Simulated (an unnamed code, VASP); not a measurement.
Two plane-wave programs on ZnO

File INCAR:

```
PREC = Accurate ; ENCUT = 520
EDIFF = 1E-6 ; ISMEAR = 0
SIGMA = 0.05 ; LREAL = False
LASPH = True ; NELM = 120
ALGO = Normal ; ISIF = 2
LWAVE = False ; LCHARG = True
LDIPOL = True ; IDIPOL = 3
DIPOL = 0.5 0.5 0.391 ; GGA = PE
IVDW = 12 ; LELF = True
LVHAR = True ; LVACPOTAV = True
NBANDS = 26 ; GGA_COMPAT = False
NELMDL = -8
```

File KPOINTS:

```
Automatic mesh
0
Gamma
  9 9 1
```

Contents of POSCAR:

```
ZnO
1.0
    3.2718507611      0.0000000000      0.0000000000
   -1.6359253806      2.8335058765      0.0000000000
    0.0000000000      0.0000000000     17.5000000000
Zn O
2 2
Direct
    0.3333333333      0.6666666667      0.2571428571
    1.0000000000      0.0000000000      0.5257142857
    0.6666666667      0.3333333333      0.2571428571
    1.3333333333     -0.3333333333      0.5257142857
```

Input for the unnamed code:

```yaml
crystal:
  lattice:
    - [3.2718507611, 0.0, 0.0]
    - [-1.6359253806, 2.8335058765, 0.0]
    - [0.0, 0.0, 17.5]
  atoms:
    - { symbol: Zn, position: [0.3333333333, 0.6666666667, 0.2571428571] }
    - { symbol: O, position: [0.6666666667, 0.3333333333, 0.2571428571] }
    - { symbol: Zn, position: [1.0, 0.0, 0.5257142857] }
    - { symbol: O, position: [1.3333333333, -0.3333333333, 0.5257142857] }
basis:
  ecutwfc: 420
kpoints:
  mp_grid: { grid: [9, 9, 1] }
hamiltonian:
  xc: pbe
  pseudopotentials: { kind: paw, paw: { folder: soft_1 } }
  dispersion: d3bj
scf:
  occupations: { method: gaussian, width: 0.05 }
output:
  forces: true
  eigenvalues: true
efield:
  axis: 3
  dipole_correction: true
  ramp_width: 0.04
```

Alike in both runs: task single point; functional PBE; dispersion D3(BJ); k mesh 9 × 9 × 1; occupations gaussian, width 0.05 eV; no spin polarisation.

|  | VASP | unnamed code |
| --- | --- | --- |
| version | VASP 6.6.1 | unnamed code |
| potentials or method | VASP PAW PBE potentials, release 64 (Zn, O), cutoff 520 eV | scalar-relativistic, plane waves, PAW |
| valence electrons in the cell | 36 | 36 |

|  | VASP | unnamed code | unnamed code less VASP |
| --- | --- | --- | --- |
| gap on the k mesh at the Fermi level (eV) | 1.42 | 1.41 | -0.009 |
| least direct gap on the mesh (eV) | 1.42 | 1.41 | -0.009 |
| rms of the force components (eV/Å) | 0.020 | 0.019 | -0.0003 |

Time and hardware:

- unnamed code: 3.6 s of wall time on 1 thread of an AMD EPYC 7R43 (Zen 3), started by `dft run input.yaml --threads 1 --pin off --max-ram 3072MiB --backend cpu --events-out ev --progress --plain --runs-dir out`.

Each time is that of a single run on a shared host, so it is rough. A time includes anything else that the run computed. The unnamed code was a development build.
